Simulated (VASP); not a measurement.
# SiC (R3m) in VASP: single point with PBE

Aim: the single point of SiC with PBE.

Program: VASP 6.6.1. These are calculated values, not measurements. Logs are shortened: lines on timing, memory, paths and dates and some standing lists are left out, and cuts for length are marked.

**1. The cell of the first run**

Symmetry: R3m, No. 160, trigonal system. Conventional cell: a = 3.068 Å, b = 3.068 Å, c = 52.696 Å, α = 90.00°, β = 90.00°, γ = 120.00°. Within 2.5 Å of Si (site symmetry 3m) lie 4 C at 1.89 to 1.90 Å. Si (site symmetry 3m) has 4 C at 1.84 to 1.89 Å within 2.4 Å. Si (site symmetry 3m) has 4 C at 1.84 to 1.89 Å within 2.4 Å. Si (site symmetry 3m) has 4 C at 1.84 to 1.89 Å within 2.4 Å. Within 2.5 Å of Si (site symmetry 3m) lie 4 C at 1.88 to 1.90 Å. Si (site symmetry 3m) has 4 C at 1.87 to 1.90 Å within 2.5 Å. Si (site symmetry 3m) has 4 C at 1.84 to 1.89 Å within 2.4 Å. Within 2.5 Å of C (site symmetry 3m) lie 4 Si at 1.87 to 1.90 Å.

**2. Single point, PBE**

File INCAR:

```
ALGO = Normal
EDIFF = 1E-6
ENCUT = 520
GGA = PE
ISIF = 2
ISMEAR = -1
LASPH = True
LCHARG = False
LREAL = False
LWAVE = False
NBANDS = 41
NELM = 60
PREC = Accurate
SIGMA = 0.1
```

File KPOINTS:

```
k-points
0
Gamma
  7 7 7
```

File POSCAR:

```
SiC
1.0
    3.0680970000      0.0000000000      0.0000000000
   -1.5340490000      2.6570540000      0.0000000000
   -1.5340490000      0.8856850000     17.5652610000
Si C
7 7
Direct
    0.0000000000      0.0000000000      0.0000000000
    0.1910000000      0.8090000000      0.5730000000
    0.2860000000      0.7140000000      0.8580000000
    0.4290000000      0.5710000000      0.2870000000
    0.5710000000      0.4290000000      0.7130000000
    0.7140000000      0.2860000000      0.1420000000
    0.8100000000      0.1900000000      0.4300000000
    0.0360000000      0.9640000000      0.1080000000
    0.2260000000      0.7740000000      0.6780000000
    0.3210000000      0.6790000000      0.9630000000
    0.4640000000      0.5360000000      0.3920000000
    0.6070000000      0.3930000000      0.8210000000
    0.7500000000      0.2500000000      0.2500000000
    0.8450000000      0.1550000000      0.5350000000
```

Potentials or basis: VASP PAW PBE potentials, release 64 (Si, C).

On the command line:

```console
$ cat potpaw_PBE.64/Si/POTCAR potpaw_PBE.64/C/POTCAR > POTCAR
$ mpirun -np 1 vasp_std > vasp.out
```

OUTCAR:

```text
EDIFF = 1E-6
   ENCUT = 520
   GGA = PE
   ISIF = 2
   ISMEAR = -1
   LASPH = True
   LREAL = False
   NELM = 60
   PREC = Accurate

 ion  position               nearest neighbor table
   1  0.000  0.000  0.000-  10 1.89  10 1.89  10 1.89   8 1.90   3 3.06   6 3.06   3 3.06   6 3.06
                             3 3.06   6 3.06
   2  0.191  0.809  0.573-   9 1.84  14 1.89  14 1.89  14 1.89   5 3.03   5 3.03   5 3.03   7 3.07
                             7 3.07   7 3.07
   3  0.286  0.714  0.858-  10 1.84  12 1.89  12 1.89  12 1.89   1 3.06   1 3.06   1 3.06   5 3.10
                             5 3.10   5 3.10
   4  0.429  0.571  0.287-  11 1.84  13 1.89  13 1.89  13 1.89   7 3.07   7 3.07   7 3.07   6 3.10
                             6 3.10   6 3.10
   5  0.571  0.429  0.713-   9 1.88   9 1.88   9 1.88  12 1.90   2 3.03   2 3.03   2 3.03   3 3.10
                             3 3.10   3 3.10
   6  0.714  0.286  0.142-   8 1.87   8 1.87   8 1.87  13 1.90   1 3.06   1 3.06   1 3.06   4 3.10
                             4 3.10   4 3.10
   7  0.810  0.190  0.430-  14 1.84  11 1.89  11 1.89  11 1.89   4 3.07   2 3.07   2 3.07   4 3.07
                             2 3.07   4 3.07
   8  0.036  0.964  0.108-   6 1.87   6 1.87   6 1.87   1 1.90
   9  0.226  0.774  0.678-   2 1.84   5 1.88   5 1.88   5 1.88
  10  0.321  0.679  0.963-   3 1.84   1 1.89   1 1.89   1 1.89
  11  0.464  0.536  0.392-   4 1.84   7 1.89   7 1.89   7 1.89
  12  0.607  0.393  0.821-   3 1.89   3 1.89   3 1.89   5 1.90
  13  0.750  0.250  0.250-   4 1.89   4 1.89   4 1.89   6 1.90
  14  0.845  0.155  0.535-   7 1.84   2 1.89   2 1.89   2 1.89

  LATTYP: Found a trigonal (rhomboedric) cell.
 ALAT       =    17.6543518219
 COS(alpha) =     0.9848990008

  Lattice vectors:

 A1 = (  -1.5340490000,   0.8856850000,  17.5652610000)
 A2 = (   0.0000000000,  -1.7713690000,  17.5652610000)
 A3 = (   1.5340480000,   0.8856850000,  17.5652610000)

Analysis of symmetry for initial positions (statically):
=====================================================================
 Subroutine PRICEL returns:
 Original cell was already a primitive cell.

 Routine SETGRP: Setting up the symmetry group for a
 trigonal (rhombohedral) supercell.

 Subroutine GETGRP returns: Found  6 space group operations
 (whereof  6 operations were pure point group operations)
 out of a pool of 12 trial point group operations.

The static configuration has the point symmetry C_3v.

Analysis of symmetry for dynamics (positions and initial velocities):
=====================================================================
 Subroutine PRICEL returns:
 Original cell was already a primitive cell.

 Routine SETGRP: Setting up the symmetry group for a
 trigonal (rhombohedral) supercell.

 Subroutine GETGRP returns: Found  6 space group operations
 (whereof  6 operations were pure point group operations)
 out of a pool of 12 trial point group operations.

The dynamic configuration has the point symmetry C_3v.

 Subroutine INISYM returns: Found  6 space group operations
 (whereof  6 operations are pure point group operations),
 and found     1 'primitive' translations

----------------------------------------------------------------------------------------

                                     Primitive cell

  volume of cell :     143.1938

  direct lattice vectors                    reciprocal lattice vectors
     3.068097000  0.000000000  0.000000000     0.325934936  0.188178397  0.018976853
    -1.534049000  2.657054000  0.000000000     0.000000000  0.376356672 -0.018976858
    -1.534049000  0.885685000 17.565261000     0.000000000  0.000000000  0.056930552

  length of vectors
     3.068097000  3.068100763 17.654351822     0.376835259  0.376834799  0.056930552

  position of ions in fractional coordinates (direct lattice)
     0.000000000  0.000000000  0.000000000
     0.191000000  0.809000000  0.573000000
     0.286000000  0.714000000  0.858000000
     0.429000000  0.571000000  0.287000000
     0.571000000  0.429000000  0.713000000
     0.714000000  0.286000000  0.142000000
     0.810000000  0.190000000  0.430000000
     0.036000000  0.964000000  0.108000000
     0.226000000  0.774000000  0.678000000
     0.321000000  0.679000000  0.963000000
     0.464000000  0.536000000  0.392000000
     0.607000000  0.393000000  0.821000000
     0.750000000  0.250000000  0.250000000
[... 25 lines left out ...]
 generate k-points for:    7    7    7

 Generating k-lattice:

  Cartesian coordinates                     Fractional coordinates (reciprocal lattice)
     0.046562134  0.026882628  0.002710979     0.142857143  0.000000000  0.000000000
     0.000000000  0.053765239 -0.002710980     0.000000000  0.142857143  0.000000000
     0.000000000  0.000000000  0.008132936     0.000000000  0.000000000  0.142857143

  Length of vectors
     0.053833608  0.053833543  0.008132936

  Shift w.r.t. Gamma in fractional coordinates (k-lattice)
     0.000000000  0.000000000  0.000000000

 Subroutine IBZKPT returns following result:
 ===========================================

 Found     44 irreducible k-points:

 Following reciprocal coordinates:
            Coordinates               Weight
  0.000000  0.000000  0.000000      1.000000
  0.142857  0.000000 -0.000000      6.000000
  0.285714  0.000000 -0.000000      6.000000
  0.428571  0.000000 -0.000000      6.000000
  0.142857  0.142857  0.000000      6.000000
  0.285714  0.142857 -0.000000     12.000000
[... 16 lines left out ...]
  0.142857  0.285714  0.142857     12.000000
  0.285714  0.285714  0.142857     12.000000
 [... further k-points ...]
   k-points           NKPTS =     44   k-points in BZ     NKDIM =     44   number of bands    NBANDS=     41
   number of dos      NEDOS =    301   number of ions     NIONS =     14
   total plane-waves  NPLWV =  80640
   dimension x,y,z NGX =    24 NGY =   24 NGZ =  140
   dimension x,y,z NGXF=    48 NGYF=   48 NGZF=  280
   ions per type =               7   7
   NGX,Y,Z   is equivalent  to a cutoff of  13.00, 13.00, 13.18 a.u.
   NGXF,Y,Z  is equivalent  to a cutoff of  26.01, 26.01, 26.37 a.u.
 SYSTEM =  unknown system
   PREC   = accura    normal or accurate (medium, high low for compatibility)
   ISTART =      0    job   : 0-new  1-cont  2-samecut
   ICHARG =      2    charge: 1-file 2-atom 10-const
   ISPIN  =      1    spin polarized calculation?
   LNONCOLLINEAR =      F non collinear calculations
   LSORBIT =      F    spin-orbit coupling
   LASPH  =      T    aspherical Exc in radial PAW
   ENCUT  =  520.0 eV  38.22 Ry    6.18 a.u.   5.70  5.70 32.83*2*pi/ulx,y,z
   NELM   =     60;   NELMIN=  2; NELMDL= -5     # of ELM steps
   EDIFF  = 0.1E-05   stopping-criterion for ELM
   LREAL  =      F    real-space projection
   EDIFFG = 0.1E-04   stopping-criterion for IOM
   NSW    =      0    number of steps for IOM
   IBRION =     -1    ionic relax: 0-MD 1-quasi-New 2-CG
   NFREE  =      0    steps in history (QN), initial steepest desc. (CG)
   ISIF   =      2    stress and relaxation
   ISYM   =      2    0-nonsym 1-usesym 2-fastsym
   POTIM  = 0.5000    time-step for ionic-motion
   TEBEG  =    0.0;   TEEND  =   0.0 temperature during run
   PSTRESS=    0.0 pullay stress
   NELECT =      56.0000    total number of electrons
   NUPDOWN=      -1.0000    fix difference up-down
   EMIN   =  10.00;   EMAX   =-10.00  energy-range for DOS
   EFERMI =   0.00;   METHOD = LEGACY
   ISMEAR =    -1;   SIGMA  =   0.10  broadening in eV -4-tet -1-fermi 0-gaus
   EFERMI_NEDOS =   21; number of points for ismear=-14 and -15
   IALGO  =     38    algorithm
   IMIX   =      4    mixing-type and parameters
     AMIX     =   0.40;   BMIX     =  1.00
     AMIX_MAG =   1.60;   BMIX_MAG =  1.00
  volume/ion in A,a.u.               =      10.23        69.02
  Fermi-wavevector in a.u.,A,eV,Ry     =   1.197189  2.262360 19.500715  1.433262
  Thomas-Fermi vector in A             =   2.333110
   LORBIT       =      0    0 simple, 1 ext, 2 COOP (PROOUT), +10 PAW based schemes
   GGA     = PE    functional components
[... 5 lines left out ...]
 non-spin polarized calculation
  energy-cutoff  :      520.00
  volume of cell :      143.19
 maximum number of plane-waves:      3878
   NGX = 11   NGY = 11   NGZ = 65

 number of electron      56.0000000 magnetization

 Free energy of the ion-electron system (eV)
  ---------------------------------------------------
  ext. energy  EPLUGINS =         0.00000000
  ---------------------------------------------------
  free energy    TOTEN  =      -105.26081080 eV

  energy without entropy =     -105.26076413  energy(sigma->0) =     -105.26078746

 E-fermi :   9.3185     XC(G=0): -11.4047

 val. band max:        8.4633550862   @ k =   0.0000   0.0000   0.0000
 cond. band min:      10.2412951643   @ k =   0.4286  -0.4286   0.1429
 fundamental gap:      1.7779400780
 Fermi energy:         9.3185083097

 k-point     1 :       0.0000    0.0000    0.0000
  band No.  band energies     occupation
      1      -7.3176      2.00000
      2      -6.9523      2.00000
      3      -6.7630      2.00000
      4      -5.7617      2.00000
      5      -5.6308      2.00000
      6      -4.1470      2.00000
[... 1021 lines left out ...]
     39      16.7675      0.00000
     40      16.9615      0.00000

 [... further k-points ...]

 [bands above 40 left out]

------------------------ aborting loop because EDIFF is reached ----------------------------------------

  FORCE on cell =-STRESS in cart. coord.  units (eV):
  Direction    XX          YY          ZZ          XY          YZ          ZX
  --------------------------------------------------------------------------------------
  -------------------------------------------------------------------------------------
  Total        4.7087439      4.7087583      6.5350330     -0.0000009      0.0000001     -0.0000001
  in kB       52.6855575     52.6857184     73.1196816     -0.0000099      0.0000014     -0.0000014
  external PRESSURE =      59.4969858 kB  Pullay stress =       0.0000000 kB

 VOLUME and BASIS-vectors are now :
 -----------------------------------------------------------------------------
  energy-cutoff  :      520.00
  volume of cell :      143.19
      direct lattice vectors                 reciprocal lattice vectors
     3.068097000  0.000000000  0.000000000     0.325934936  0.188178397  0.018976853
    -1.534049000  2.657054000  0.000000000     0.000000000  0.376356672 -0.018976858
    -1.534049000  0.885685000 17.565261000     0.000000000  0.000000000  0.056930552

 POSITION                                       TOTAL-FORCE (eV/Angst)
 -----------------------------------------------------------------------------------
      0.00000      0.00000      0.00000         0.000000     -0.000000     -0.009781
     -1.53405      2.65705     10.06489         0.000000     -0.000000     -1.206617
     -1.53405      2.65705     15.07099         0.000000     -0.000000     -0.925174
     -0.00000      1.77137      5.04123         0.000000     -0.000000     -0.874252
     -0.00000      1.77137     12.52403        -0.000000      0.000000      0.723116
      1.53405      0.88568      2.49427        -0.000000      0.000000      0.874686
      1.53405      0.88568      7.55306         0.000000     -0.000000     -1.061220
     -1.53405      2.65705      1.89705         0.000000     -0.000000     -0.766383
     -1.53405      2.65705     11.90925        -0.000000      0.000000      0.206542
     -1.53405      2.65705     16.91535        -0.000000      0.000000      0.801252
     -0.00000      1.77137      6.88558        -0.000000      0.000000      1.177338
     -0.00000      1.77137     14.42108        -0.000000      0.000000      0.098483
      1.53405      0.88568      4.39132         0.000000     -0.000000     -0.062156
      1.53405      0.88568      9.39741        -0.000000      0.000000      1.024166
 -----------------------------------------------------------------------------------
    total drift:                               -0.000012     -0.000075      0.000699

  FREE ENERGIE OF THE ION-ELECTRON SYSTEM (eV)
  ---------------------------------------------------
  free  energy   TOTEN  =      -105.2608108034 eV

  energy  without entropy=     -105.2607641256  energy(sigma->0) =     -105.26078746
```

Run time: 2.1 min. Hardware: 1 thread of Intel Xeon 6975P-C (Granite Rapids), shared host; peak memory 0.37 GiB.

What came out:

| Quantity | Value |
| --- | --- |
| Free energy | -105.2608 eV |
| Pressure | 5.9 GPa |
| Largest force | 1.207 eV/Å |
| Band gap on the k mesh | 1.78 eV (least direct gap 2.94 eV) |

Forces in eV/Å, atoms in the order of the input:
```
Si   0.000  0.000 -0.010
Si   0.000  0.000 -1.207
Si   0.000  0.000 -0.925
Si   0.000  0.000 -0.874
Si   0.000  0.000  0.723
Si   0.000  0.000  0.875
Si   0.000  0.000 -1.061
C    0.000  0.000 -0.766
C    0.000  0.000  0.207
C    0.000  0.000  0.801
C    0.000  0.000  1.177
C    0.000  0.000  0.098
C    0.000  0.000 -0.062
C    0.000  0.000  1.024
```

Caveat: the cell stands under pressure; forces of over 1 eV/Å act on the atoms, so gaps and moduli don't describe the material at rest. A k mesh can miss the band edges.
